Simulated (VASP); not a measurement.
Write the native input for VASP 6.6.1 that does the following.

```
Task                                : relaxation of the atoms
Functional                          : r2SCAN
Potentials or basis                 : VASP PAW PBE potentials, release 64 (Al, C)
Cutoff                              : 520 eV
k mesh                              : 9 × 9 × 1
Occupations                         : gaussian, width 0.1 eV
Spin                                : no spin polarisation
Dipole correction                   : yes
Atoms held fixed (from 0)           : [0, 1, 2]
Further INCAR settings              : ALGO = Normal; EDIFF = 1e-06; IBRION = 2; EDIFFG = -0.025; NSW = 36
Atoms held along some axes (from 0) : atom 3 along a and b
```

Al3C, a slab with vacuum:

```
CELL_PARAMETERS angstrom
2.82277 0.00000 0.00000
0.00000 2.82277 0.00000
0.00000 0.00000 19.60070
ATOMIC_POSITIONS crystal
Al 0.50000 0.50000 0.20407
Al 0.00000 0.00000 0.30867
Al 0.50000 0.50000 0.41329
C 0.66667 0.66667 0.50626
```

The input as run:

POSCAR

```
Al3C
1.0
    2.8227735243      0.0000000000      0.0000000000
    0.0000000000      2.8227735243      0.0000000000
    0.0000000000      0.0000000000     19.6006972839
Al C
3 1
Selective dynamics
Direct
    0.5000000000      0.5000000000      0.2040743726  F F F
    0.0000000000      0.0000000000      0.3086652018  F F F
    0.5000000000      0.5000000000      0.4132861789  F F F
    0.6666666667      0.6666666667      0.5062634437  F F T
```

INCAR.step1

```
SYSTEM = Al3C
PREC = Accurate ; ENCUT = 520
ISMEAR = 0 ; SIGMA = 0.1
LREAL = .False. ; LASPH = .True.
NELM = 80 ; LDIPOL = .True.
IDIPOL = 3 ; DIPOL = 0.5 0.5 0.358
GGA = PE ; ALGO = Normal
EDIFF = 1E-4 ; LWAVE = .True.
LCHARG = .False.
```

INCAR.step2

```
SYSTEM = Al3C
PREC = Accurate ; ENCUT = 520
EDIFF = 1E-6 ; ISMEAR = 0
SIGMA = 0.1 ; LREAL = .False.
LASPH = .True. ; NELM = 80
ALGO = Normal ; ISIF = 2
LWAVE = .False. ; LCHARG = .False.
LDIPOL = .True. ; IDIPOL = 3
DIPOL = 0.5 0.5 0.358 ; METAGGA = R2SCAN
LMIXTAU = .True. ; IBRION = 2
NSW = 36 ; EDIFFG = -0.025
ISTART = 1
```

KPOINTS

```
Automatic mesh
0
Gamma
  9 9 1
  0 0 0
```

Potentials or basis: VASP PAW PBE potentials, release 64 (Al, C).

Run with:

```bash
$ cat potpaw_PBE.64/Al/POTCAR potpaw_PBE.64/C/POTCAR > POTCAR
$ cp INCAR.step1 INCAR
$ mpirun -np 1 vasp_std > vasp.out
$ cp INCAR.step2 INCAR
$ mpirun -np 1 vasp_std > vasp.out
```

Results of the run:

The energy gained by relaxing is 0.1 meV/atom and the ionic steps are 3. The band gap on the k mesh is zero (an odd number of electrons rules out a gap without spin polarisation).

Run time: 5.1 min on 1 thread of AMD EPYC 9R45 (Zen 5), on a shared host, peak memory 0.28 GiB.
